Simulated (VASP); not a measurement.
Write the native input for VASP 6.6.1 that does the following.

| Quantity | Value |
| --- | --- |
| Task | single point |
| Functional | PBE |
| Potentials or basis | VASP PAW PBE potentials, release 64 (Ge_d) |
| Cutoff | 410 eV |
| k mesh | 12 × 12 × 1 |
| Occupations | tetrahedron |
| Spin | no spin polarisation |
| Dipole correction | yes |
| Further INCAR settings | ALGO = Normal; EDIFF = 1e-06; NBANDS = 21; NELMDL = -8 |

The structure of Ge lies in POSCAR:

```
Ge
1.0
    4.1004436164      0.0000000000      0.0000000000
   -2.0502218082      3.5510883386      0.0000000000
    0.0000000000      0.0000000000     23.8000000000
Ge
2
Direct
    0.3333333333      0.6666666667      0.4621848740
    0.6666666667      0.3333333333      0.4621848740
```

One way to write it, as run:

INCAR

```
ALGO     = Normal         # electronic algorithm
DIPOL    = 0.5 0.5 0.462
EDIFF    = 1E-6           # SCF threshold, eV
ENCUT    = 410            # plane-wave cutoff, eV
GGA      = PE             # functional
GGA_COMPAT= F            
IDIPOL   = 3            
ISIF     = 2              # what is computed and relaxed
ISMEAR   = -4             # smearing method
LASPH    = T              # aspherical terms in the spheres
LCHARG   = F              # write CHGCAR
LDIPOL   = T            
LREAL    = F              # projectors in reciprocal space
LWAVE    = F              # write WAVECAR
NBANDS   = 21             # bands
NELM     = 120            # most SCF steps
NELMDL   = -8           
PREC     = Accurate       # precision mode
SIGMA    = 0.1            # smearing width, eV
```

KPOINTS

```
k-points
0
Gamma
  12 12 1
```

Potentials or basis: VASP PAW PBE potentials, release 64 (Ge_d).

The run is started by

```bash
$ cat potpaw_PBE.64/Ge_d/POTCAR > POTCAR
$ mpirun -np 1 vasp_std > vasp.out
```

It gave:

| Item | Value |
| --- | --- |
| Band gap on the k mesh | zero (bands 14 and 15 overlap by 1.47 eV) |

It took 110 s on 1 thread of Intel Xeon 8481C, with other jobs on the host, peak memory 0.37 GiB.
